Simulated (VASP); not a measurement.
A run of VASP 6.6.1 is set up as follows.

Contents of INCAR:

```
SYSTEM = Mn2SbN3
PREC = Accurate ; ENCUT = 520
EDIFF = 1E-6 ; ISMEAR = 0
SIGMA = 0.1 ; LREAL = .FALSE.
LASPH = .TRUE. ; NELM = 60
ALGO = Normal ; ISIF = 2
LWAVE = .FALSE. ; LCHARG = .FALSE.
GGA = PE ; NBANDS = 32
```

Contents of KPOINTS:

```
Automatic mesh
0
G
  6 6 6
  0 0 0
```

File POSCAR:

```
Mn2SbN3
1.0
    2.8267862883      1.6320458245      3.0806628632
   -2.8267862883      1.6320458245      3.0806628632
    0.0000000000     -3.2640916490      3.0806628631
Mn Sb N
2 1 3
Direct
    0.7791234620      0.7791234620      0.7791234620
    0.2208765380      0.2208765380      0.2208765380
    0.5000000000      0.5000000000      0.5000000000
    0.0000000000      0.0000000000      0.5000000000
    0.5000000000      0.0000000000      0.0000000000
    0.0000000000      0.5000000000      0.0000000000
```

Potentials or basis: VASP PAW PBE potentials, release 64 (Mn_pv, Sb, N).

The run is started by

```console
$ cat potpaw_PBE.64/Mn_pv/POTCAR potpaw_PBE.64/Sb/POTCAR potpaw_PBE.64/N/POTCAR > POTCAR
$ mpirun -np 1 vasp_std > vasp.out
```

(1) What does it give for the largest force?

(2) What does it give for the band gap on the k mesh?

## Answers

(1) 0.063 eV/Å.

(2) zero (band 23 reaches 6.18 eV, above the bottom of band 24 at 4.96 eV).

Caveat: spin-orbit coupling is left out, which moves the levels of the heavy elements; the run has no spin polarisation.

Timing: the PBE single point behind this (6 atoms in its input) needed 99 s of wall time on one MPI rank of Intel Xeon Platinum 8375C (Ice Lake). The host was shared with other jobs.
